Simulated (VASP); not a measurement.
# Mo (Im-3m) in VASP: further runs

The runs below take Mo through single point, with PBE.

Everything below comes from runs of VASP 6.6.1. Logs are shortened: lines on timing, memory, paths and dates and some standing lists are left out, and cuts for length are marked.

### Step 1. The cell of the first run

Symmetry: Im-3m, No. 229, cubic system. Conventional cell: a = 3.192 Å, b = 3.192 Å, c = 3.192 Å, α = 90.00°, β = 90.00°, γ = 90.00°. Mo (site symmetry m-3m) has 14 Mo at 2.76 to 3.19 Å within 3.6 Å.

### Step 2. Single point, PBE (16.26 Å³/atom)

INCAR

```
SYSTEM = Mo
PREC     = Accurate       ! precision mode
ENCUT    = 500            ! plane-wave cutoff, eV
EDIFF    = 1E-6           ! SCF threshold, eV
ISMEAR   = 0              ! smearing method
SIGMA    = 0.1            ! smearing width, eV
LREAL    = .False.        ! projectors in reciprocal space
LASPH    = .True.         ! aspherical terms in the spheres
NELM     = 120            ! most SCF steps
ALGO     = Normal         ! electronic algorithm
ISIF     = 2              ! what is computed and relaxed
LWAVE    = .False.        ! write WAVECAR
LCHARG   = .False.        ! write CHGCAR
GGA      = PE             ! functional
NBANDS   = 13             ! bands
GGA_COMPAT= .False.
```

KPOINTS

```
regular mesh
0
Gamma
  18 18 18
  0 0 0
```

POSCAR

```
Mo
1.0
   -1.5958674435      1.5958674435      1.5958674435
    1.5958674435     -1.5958674435      1.5958674435
    1.5958674435      1.5958674435     -1.5958674435
Mo
1
Direct
    0.0000000000      0.0000000000      0.0000000000
```

Potentials or basis: VASP PAW PBE potentials, release 64 (Mo_sv).

Run with:

```
$ cat potpaw_PBE.64/Mo_sv/POTCAR > POTCAR
$ mpirun -np 1 vasp_std > vasp.out
```

OUTCAR:

```text
SYSTEM = Mo
   PREC = Accurate
   ENCUT = 500
   EDIFF = 1E-6
   ISMEAR = 0
   LREAL = .False.
   LASPH = .True.
   NELM = 120
   ISIF = 2
   GGA = PE

 ion  position               nearest neighbor table
   1  0.000  0.000  0.000-

  LATTYP: Found a body centered cubic cell.
 ALAT       =     3.1917348870

  Lattice vectors:

 A1 = (  -1.5958674435,   1.5958674435,   1.5958674435)
 A2 = (   1.5958674435,  -1.5958674435,   1.5958674435)
 A3 = (   1.5958674435,   1.5958674435,  -1.5958674435)

Analysis of symmetry for initial positions (statically):
=====================================================================
 Subroutine PRICEL returns:
 Original cell was already a primitive cell.

 Routine SETGRP: Setting up the symmetry group for a
 body centered cubic supercell.

 Subroutine GETGRP returns: Found 48 space group operations
 (whereof 48 operations were pure point group operations)
 out of a pool of 48 trial point group operations.

The static configuration has the point symmetry O_h .

Analysis of symmetry for dynamics (positions and initial velocities):
=====================================================================
 Subroutine PRICEL returns:
 Original cell was already a primitive cell.

 Routine SETGRP: Setting up the symmetry group for a
 body centered cubic supercell.

 Subroutine GETGRP returns: Found 48 space group operations
 (whereof 48 operations were pure point group operations)
 out of a pool of 48 trial point group operations.

The dynamic configuration has the point symmetry O_h .

 Subroutine INISYM returns: Found 48 space group operations
 (whereof 48 operations are pure point group operations),
 and found     1 'primitive' translations

----------------------------------------------------------------------------------------

                                     Primitive cell

  volume of cell :      16.2574

  direct lattice vectors                    reciprocal lattice vectors
    -1.595867443  1.595867443  1.595867443     0.000000000  0.313309230  0.313309230
     1.595867443 -1.595867443  1.595867443     0.313309230  0.000000000  0.313309230
     1.595867443  1.595867443 -1.595867443     0.313309230  0.313309230  0.000000000

  length of vectors
     2.764123494  2.764123494  2.764123494     0.443086162  0.443086162  0.443086162

  position of ions in fractional coordinates (direct lattice)
     0.000000000  0.000000000  0.000000000

  ion indices of the primitive-cell ions
   primitive index   ion index
                 1           1

----------------------------------------------------------------------------------------

 KPOINTS: regular mesh

Automatic generation of k-mesh.
 Grid dimensions read from file:
 generate k-points for:   18   18   18

 Generating k-lattice:

  Cartesian coordinates                     Fractional coordinates (reciprocal lattice)
     0.000000000  0.017406068  0.017406068     0.055555556  0.000000000  0.000000000
     0.017406068  0.000000000  0.017406068     0.000000000  0.055555556  0.000000000
     0.017406068  0.017406068  0.000000000     0.000000000  0.000000000  0.055555556

  Length of vectors
     0.024615898  0.024615898  0.024615898

  Shift w.r.t. Gamma in fractional coordinates (k-lattice)
     0.000000000  0.000000000  0.000000000

 Subroutine IBZKPT returns following result:
 ===========================================

 Found    195 irreducible k-points:

 Following reciprocal coordinates:
            Coordinates               Weight
  0.000000  0.000000  0.000000      1.000000
  0.055556  0.000000  0.000000     12.000000
  0.111111  0.000000  0.000000     12.000000
  0.166667  0.000000  0.000000     12.000000
  0.222222  0.000000  0.000000     12.000000
  0.277778  0.000000  0.000000     12.000000
[... 16 lines left out ...]
  0.333333  0.111111  0.000000     48.000000
  0.388889  0.111111  0.000000     48.000000
 [... further k-points ...]
   k-points           NKPTS =    195   k-points in BZ     NKDIM =    195   number of bands    NBANDS=     13
   number of dos      NEDOS =    301   number of ions     NIONS =      1
   total plane-waves  NPLWV =   8000
   dimension x,y,z NGX =    20 NGY =   20 NGZ =   20
   dimension x,y,z NGXF=    40 NGYF=   40 NGZF=   40
   ions per type =               1
   NGX,Y,Z   is equivalent  to a cutoff of  12.03, 12.03, 12.03 a.u.
   NGXF,Y,Z  is equivalent  to a cutoff of  24.06, 24.06, 24.06 a.u.
 SYSTEM =  Mo
   PREC   = accura    normal or accurate (medium, high low for compatibility)
   ISTART =      0    job   : 0-new  1-cont  2-samecut
   ICHARG =      2    charge: 1-file 2-atom 10-const
   ISPIN  =      1    spin polarized calculation?
   LNONCOLLINEAR =      F non collinear calculations
   LSORBIT =      F    spin-orbit coupling
   LASPH  =      T    aspherical Exc in radial PAW
   ENCUT  =  500.0 eV  36.75 Ry    6.06 a.u.   5.04  5.04  5.04*2*pi/ulx,y,z
   NELM   =    120;   NELMIN=  2; NELMDL= -5     # of ELM steps
   EDIFF  = 0.1E-05   stopping-criterion for ELM
   LREAL  =      F    real-space projection
   EDIFFG = 0.1E-04   stopping-criterion for IOM
   NSW    =      0    number of steps for IOM
   IBRION =     -1    ionic relax: 0-MD 1-quasi-New 2-CG
   NFREE  =      0    steps in history (QN), initial steepest desc. (CG)
   ISIF   =      2    stress and relaxation
   ISYM   =      2    0-nonsym 1-usesym 2-fastsym
   POTIM  = 0.5000    time-step for ionic-motion
   TEBEG  =    0.0;   TEEND  =   0.0 temperature during run
   PSTRESS=    0.0 pullay stress
   NELECT =      14.0000    total number of electrons
   NUPDOWN=      -1.0000    fix difference up-down
   EMIN   =  10.00;   EMAX   =-10.00  energy-range for DOS
   EFERMI =   0.00;   METHOD = LEGACY
   ISMEAR =     0;   SIGMA  =   0.10  broadening in eV -4-tet -1-fermi 0-gaus
   EFERMI_NEDOS =   21; number of points for ismear=-14 and -15
   IALGO  =     38    algorithm
   IMIX   =      4    mixing-type and parameters
     AMIX     =   0.40;   BMIX     =  1.00
     AMIX_MAG =   1.60;   BMIX_MAG =  1.00
  volume/ion in A,a.u.               =      16.26       109.71
  Fermi-wavevector in a.u.,A,eV,Ry     =   1.557521  2.943289 33.006006  2.425873
  Thomas-Fermi vector in A             =   2.661160
   LORBIT       =      0    0 simple, 1 ext, 2 COOP (PROOUT), +10 PAW based schemes
   GGA     = PE    functional components
   LHFCALC =     F    Hartree Fock is set to
   AEXX    =    0.0000 exact exchange contribution
   IVDW    =     0    specifies the selected vdW correction
   LEPSILON=     F    determine dielectric tensor
   LRPA    =     F    only Hartree local field effects (RPA)
 non-spin polarized calculation
 Gauss-broadening in eV      SIGMA  =   0.10
  energy-cutoff  :      500.00
  volume of cell :       16.26
 maximum number of plane-waves:       426
   NGX =  9   NGY =  9   NGZ =  9

 number of electron      14.0000005 magnetization

 Free energy of the ion-electron system (eV)
  ---------------------------------------------------
  ext. energy  EPLUGINS =         0.00000000
  ---------------------------------------------------
  free energy    TOTEN  =       -10.92562246 eV

  energy without entropy =      -10.92262364  energy(sigma->0) =      -10.92412305

 E-fermi :  11.9825     XC(G=0): -13.1704

 val. band max:       11.9437913190   @ k =  -0.4444   0.5000   0.2778
 cond. band min:      11.9942498565   @ k =  -0.3889   0.4444   0.2778
 fundamental gap:      0.0504585375
 Fermi energy:        11.9824899761

 k-point     1 :       0.0000    0.0000    0.0000
  band No.  band energies     occupation
      1     -49.3082      2.00000
      2     -22.6594      2.00000
      3     -22.6594      2.00000
      4     -22.6594      2.00000
      5       4.8695      2.00000
      6      10.6804      2.00000
      7      10.6804      2.00000
      8      10.6804      2.00000
      9      13.5627      0.00000
     10      13.5627      0.00000
     11      26.7406      0.00000
     12      26.7406      0.00000
     13      26.7406      0.00000

 k-point     2 :       0.0556    0.0000    0.0000
  band No.  band energies     occupation
      1     -49.3016      2.00000
      2     -22.6992      2.00000
      3     -22.6718      2.00000
      4     -22.6597      2.00000
      5       5.0008      2.00000
      6      10.6075      2.00000
      7      10.6690      2.00000
      8      10.8020      2.00000
      9      13.4556      0.00000
     10      13.5649      0.00000
     11      26.8367      0.00000
     12      26.9607      0.00000
     13      26.9869      0.00000

 k-point     3 :       0.1111    0.0000    0.0000
  band No.  band energies     occupation
      1     -49.2823      2.00000
      2     -22.8126      2.00000
      3     -22.7072      2.00000
      4     -22.6604      2.00000
      5       5.3769      2.00000
      6      10.4048      2.00000
      7      10.6182      2.00000
      8      11.1619      2.00000
      9      13.2176      0.00000
     10      13.5759      0.00000
     11      27.0619      0.00000
     12      27.5906      0.00000
     13      27.6025      0.00000
[... 305 lines left out ...]
 k-point    23 :       0.3333    0.1111    0.0000
  band No.  band energies     occupation
      1     -49.1014      2.00000
      2     -23.7321      2.00000
      3     -23.0482      2.00000
      4     -22.7203      2.00000
      5       7.3882      2.00000
      6       9.0189      2.00000
      7      11.3231      2.00000
      8      13.3429      0.00000
      9      14.2870      0.00000
     10      16.2422      0.00000
     11      24.1933      0.00000
     12      25.1693      0.00000
     13      29.3366      0.00000

 k-point    24 :       0.3889    0.1111    0.0000
  band No.  band energies     occupation
      1     -49.0827      2.00000
      2     -23.8182      2.00000
      3     -23.0896      2.00000
      4     -22.7219      2.00000
      5       7.2706      2.00000
      6       8.8974      2.00000
      7      11.9321      1.52392
      8      13.4559      0.00000
      9      14.5196      0.00000
     10      17.0756      0.00000
     11      23.1550      0.00000
     12      24.5826      0.00000
     13      28.4607      0.00000

 [... further k-points ...]

------------------------ aborting loop because EDIFF is reached ----------------------------------------

  FORCE on cell =-STRESS in cart. coord.  units (eV):
  Direction    XX          YY          ZZ          XY          YZ          ZX
  --------------------------------------------------------------------------------------
  -------------------------------------------------------------------------------------
  Total       -0.6823160     -0.6823160     -0.6823160      0.0000000      0.0000000      0.0000000
  in kB      -67.2427834    -67.2427834    -67.2427834      0.0000000      0.0000000      0.0000000
  external PRESSURE =     -67.2427834 kB  Pullay stress =       0.0000000 kB

 VOLUME and BASIS-vectors are now :
 -----------------------------------------------------------------------------
  energy-cutoff  :      500.00
  volume of cell :       16.26
      direct lattice vectors                 reciprocal lattice vectors
    -1.595867443  1.595867443  1.595867443     0.000000000  0.313309230  0.313309230
     1.595867443 -1.595867443  1.595867443     0.313309230  0.000000000  0.313309230
     1.595867443  1.595867443 -1.595867443     0.313309230  0.313309230  0.000000000

 POSITION                                       TOTAL-FORCE (eV/Angst)
 -----------------------------------------------------------------------------------
      0.00000      0.00000      0.00000         0.000000      0.000000      0.000000
 -----------------------------------------------------------------------------------
    total drift:                                0.000000     -0.000000      0.000000

  FREE ENERGIE OF THE ION-ELECTRON SYSTEM (eV)
  ---------------------------------------------------
  free  energy   TOTEN  =       -10.9256224590 eV

  energy  without entropy=      -10.9226236411  energy(sigma->0) =      -10.92412305
```

It took 44 s on 1 thread of Intel Xeon 8481C, shared host; peak memory 0.15 GiB.

What came out:

```yaml
Free_energy: -10.9256 eV
Pressure: -6.7 GPa
Band_gap_on_the_k_mesh: zero (bands 7 and 8 overlap by 5.05 eV)
```

Caveat: the cell stands under tension.

### Step 3. Single point, PBE (14.36 Å³/atom)

This run uses another cell than the first one, of 14.36 Å³/atom.

INCAR

```
SYSTEM = Mo
PREC = Accurate ; ENCUT = 500
EDIFF = 1E-6 ; ISMEAR = 0
SIGMA = 0.1 ; LREAL = .FALSE.
LASPH = .TRUE. ; NELM = 120
ALGO = Normal ; ISIF = 2
LWAVE = .FALSE. ; LCHARG = .FALSE.
GGA = PE ; NBANDS = 13
GGA_COMPAT = .FALSE.
```

KPOINTS

```
regular mesh
0
G
  18 18 18
  0 0 0
```

POSCAR

```
Mo
1.0
   -1.5313161783      1.5313161783      1.5313161783
    1.5313161783     -1.5313161783      1.5313161783
    1.5313161783      1.5313161783     -1.5313161783
Mo
1
Direct
    0.0000000000      0.0000000000      0.0000000000
```

Potentials or basis: VASP PAW PBE potentials, release 64 (Mo_sv).

Run with:

```
$ cat potpaw_PBE.64/Mo_sv/POTCAR > POTCAR
$ mpirun -np 1 vasp_std > vasp.out
```

Wall time 51 s (1 thread of Intel Xeon 8481C, shared host); peak memory 0.15 GiB.

The run converged. Its results:

```yaml
Free_energy: -10.8062 eV
Pressure: 30.9 GPa
Band_gap_on_the_k_mesh: zero (bands 7 and 8 overlap by 6.02 eV)
```

Levels at points of the mesh, in eV from the Fermi level:
```csv
k point,band 4,band 5,band 6,band 7,band 8,band 9,band 10,band 11
"(0.00, 0.00, 0.00)",-34.39,-7.53,-1.58,-1.58,-1.58,1.77,1.77,14.91
"(0.50, 0.00, 0.00)",-34.41,-5.89,-3.87,1.86,1.96,2.56,5.33,12.08
"(0.50, 0.50, 0.50)",-35.63,-6.17,-6.17,4.44,4.44,4.44,9.72,9.72
```

Caveat: the cell stands under pressure.

The gap in the log of VASP goes by the Fermi energy; the results here count the filled bands.